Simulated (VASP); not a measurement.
A run of VASP 6.6.1:

The input INCAR:

```
SYSTEM = AlO2
PREC     = Accurate       ! precision mode
ENCUT    = 520            ! plane-wave cutoff, eV
EDIFF    = 1E-6           ! SCF threshold, eV
ISMEAR   = -1             ! smearing method
SIGMA    = 0.24           ! smearing width, eV
LREAL    = Auto         
LASPH    = .TRUE.         ! aspherical terms in the spheres
NELM     = 100            ! most SCF steps
ALGO     = Normal         ! electronic algorithm
ISIF     = 2              ! what is computed and relaxed
LWAVE    = .FALSE.        ! write WAVECAR
LCHARG   = .FALSE.        ! write CHGCAR
GGA      = PE             ! functional
NBANDS   = 78             ! bands
LUSENCCL = .FALSE.
```

File KPOINTS:

```
Automatic mesh
0
G
  4 4 4
  0 0 0
```

Contents of POSCAR:

```
AlO2
1.0
    0.0000000000      2.8217070000      4.3915300000
    9.3791960000      0.0000000000      4.3915300000
    9.3791960000      2.8217070000      0.0000000000
Al O
8 16
Direct
    0.5544855728      0.4162239521      0.7206645402
    0.9356058689      0.0164541193      0.8356978136
    0.4715814173      0.0337549916      0.3112425967
    0.0188058899      0.5005347499      0.1823489429
    0.0422351676      0.9192292878      0.2420962672
    0.4324087847      0.5597055809      0.2913375149
    0.9559935554      0.5345803448      0.8261546265
    0.5298672791      0.9726386812      0.6706471612
    0.8615130620      0.3865030053      0.4213274314
    0.6621217606      0.1582756863      0.0724690385
    0.4056341454      0.3410759989      0.3617027893
    0.1176321677      0.1592872658      0.1261209930
    0.0521397960      0.6668579109      0.2672413445
    0.4134613638      0.7363884608      0.3035514232
    0.2531829337      0.0728082357      0.4474922250
    0.2354807994      0.3487802668      1.1431173329
    0.3398865742      0.8384043631      0.9155945937
    0.1375523912      0.6163078807      0.6189046045
    0.8205151356      0.8817162052      0.8245174635
    0.6572144177      0.6612554550      0.6035118023
    0.4899274207      0.2343759542      0.7241603638
    0.9293365677      0.1465527010      0.8691846820
    0.6652404331      0.6199153099     -0.0681196123
    0.8215970022      0.9217134158      0.5212780730
```

Potentials or basis: VASP PAW PBE potentials, release 64 (Al, O).

Command:

```console
$ cat potpaw_PBE.64/Al/POTCAR potpaw_PBE.64/O/POTCAR > POTCAR
$ mpirun -np 1 vasp_std > vasp.out
```

Hardware: 1 × NVIDIA H100 80GB with 1 thread of AMD EPYC 7R13 Processor (Zen 3), with other jobs on the host.

Question: Estimate the wall time of this run.

Answer: Run time: 8.5 min on 1 × NVIDIA H100 80GB with 1 thread of AMD EPYC 7R13 Processor (Zen 3) (shared host), peak memory 1.8 GiB. Counts: scf iterations 22, k points 36.
